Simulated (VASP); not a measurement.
Wanted: the native input for a VASP 6.6.1 run.

| Item | Value |
| --- | --- |
| Task | relaxation of cell and atoms |
| Functional | PBE |
| Potentials or basis | VASP PAW PBE potentials, release 64 (Al, Ga_d, N) |
| Cutoff | 600 eV |
| k mesh | 6 × 6 × 2 |
| Occupations | gaussian, width 0.1 eV |
| Spin | no spin polarisation |
| Dipole correction | no |
| Further INCAR settings | ALGO = Normal; EDIFF = 1e-06; IBRION = 2; EDIFFG = -0.04; NSW = 90; ISIF = 3 |

The structure of Al2GaN3 lies in POSCAR:

```
Al2GaN3
1.0
    3.3624368600      0.0000000000      0.0000000000
   -1.6812184300      2.9119557400      0.0000000000
    0.0000000000      0.0000000000      8.2362545900
Al Ga N
2 1 3
Direct
    0.0000000000      0.0000000000      0.0000000000
    0.3333333300      0.6666666700      0.6666666700
    0.6666666700      0.3333333300      0.3333333300
    0.6666666700      0.3333333300      0.0833333300
    0.3333333300      0.6666666700      0.4166666700
    0.0000000000      0.0000000000      0.7500000000
```

The input as run:

INCAR

```
ALGO = Normal
EDIFF = 1E-6
EDIFFG = -0.04
ENCUT = 600
GGA = PE
IBRION = 2
ISIF = 3
ISMEAR = 0
LASPH = True
LCHARG = False
LREAL = False
LWAVE = False
NELM = 80
NSW = 90
PREC = Accurate
SIGMA = 0.1
```

KPOINTS

```
k-points
0
Gamma
  6 6 2
```

Potentials or basis: VASP PAW PBE potentials, release 64 (Al, Ga_d, N).

Command:

```sh
$ cat potpaw_PBE.64/Al/POTCAR potpaw_PBE.64/Ga_d/POTCAR potpaw_PBE.64/N/POTCAR > POTCAR
$ mpirun -np 1 vasp_std > vasp.out
```

Results of the run:

```json
{
  "Relaxed volume": "11.01 Å³/atom",
  "Relaxed cell": "a = 3.146 Å, b = 3.146 Å, c = 7.707 Å, α = 90.00°, β = 90.00°, γ = 120.00°",
  "Space group after relaxing (to 0.05 Å)": "P3m1 (No. 156)",
  "Energy gained by relaxing": "229.8 meV/atom",
  "Ionic steps": "8",
  "Pressure after relaxing": "0.0 GPa",
  "Largest force after relaxing": "0.015 eV/Å",
  "Band gap on the k mesh": "2.83 eV, direct"
}
```

Caveat: the volume moved by over 15 % at a fixed basis, so the end points are rough.

It took 5.5 min on 1 thread of AMD EPYC 7R13, with other jobs on the host, peak memory 0.22 GiB.
